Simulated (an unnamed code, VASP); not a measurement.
**AsN: VASP beside the unnamed code**

File POSCAR:

```
AsN
1.0
    0.0000000000      2.3751110000      2.3751110000
    2.3751110000      0.0000000000      2.3751110000
    2.3751110000      2.3751110000      0.0000000000
N As
1 1
Direct
    0.5000000000      0.5000000000      0.5000000000
    0.0000000000      0.0000000000      0.0000000000
```

The input INCAR.step1:

```
SYSTEM = AsN
PREC = Accurate
ENCUT = 660
ISMEAR = -1
SIGMA = 0.1
LREAL = .FALSE.
LASPH = .TRUE.
NELM = 120
NBANDS = 12
GGA = PE
ALGO = Normal
EDIFF = 1E-5
LWAVE = .TRUE.
LCHARG = .FALSE.
GGA_COMPAT = .FALSE.
```

INCAR.step2

```
SYSTEM = AsN
PREC = Accurate
ENCUT = 660
EDIFF = 1E-6
ISMEAR = -1
SIGMA = 0.1
LREAL = .FALSE.
LASPH = .TRUE.
NELM = 120
ALGO = Normal
ISIF = 2
LWAVE = .FALSE.
LCHARG = .FALSE.
METAGGA = R2SCAN
LMIXTAU = .TRUE.
NBANDS = 12
ISTART = 1
GGA_COMPAT = .FALSE.
```

Contents of KPOINTS:

```
regular mesh
0
G
  12 12 12
  0 0 0
```

Input for the unnamed code:

```yaml
crystal:
  lattice:
    - [0.0, 2.375111, 2.375111]
    - [2.375111, 0.0, 2.375111]
    - [2.375111, 2.375111, 0.0]
  atoms:
    - { symbol: "N", position: [0.5, 0.5, 0.5] }
    - { symbol: As, position: [0.0, 0.0, 0.0] }
  symmetry: { tolerance: 0.0003 }
kpoints:
  mp_grid: { grid: [12, 12, 12], shift: [0, 0, 0] }
  band_path:
    path:
      - [0.0, 0.0, 0.0]
      - [0.5, 0.0, 0.5]
      - [0.625, 0.25, 0.625]
      - [0.375, 0.375, 0.75]
      - [0.0, 0.0, 0.0]
      - [0.5, 0.5, 0.5]
      - [0.5, 0.25, 0.75]
      - [0.5, 0.0, 0.5]
    npoints: 8
magnetization:
  spin_polarized: false
scf:
  occupations: { method: fermi_dirac }
  lower_state_search: "off"
  max_iter: 200
hamiltonian:
  pseudopotentials: { kind: paw }
  xc: r2scan
basis:
  ecutwfc: 500
  fft_grid_basis: typed
output:
  forces: true
  stress: true
  eigenvalues: true
  bader: true
  populations: true
  elf: true
  write_potential: true
  volumetric_format: npy
  dos:
    e_range: [-12, 8]
    de: 0.05
    projected: { site_lists: { As: [As], "N": ["N"] } }
checkpoint:
  read: saved_state
```

Alike in both runs: task single point; functional r2SCAN; k mesh 12 × 12 × 12; no spin polarisation.

|  | VASP | unnamed code |
| --- | --- | --- |
| version | VASP 6.6.1 | unnamed code |
| potentials or method | VASP PAW PBE potentials, release 64 (N, As), cutoff 660 eV | PAW plane waves |
| occupations | fermi-dirac, width 0.1 eV | fermi-dirac |
| valence electrons in the cell | 10 | 20 |

```tsv
	VASP	unnamed code	unnamed code less VASP
pressure (GPa)	-16.3	-15.9	+0.34
```

VASP's potentials were made for PBE, not for r2SCAN. VASP's potentials hold 10 valence electrons a cell and the unnamed code's 20, so a difference there can come from the potentials and not from the codes.
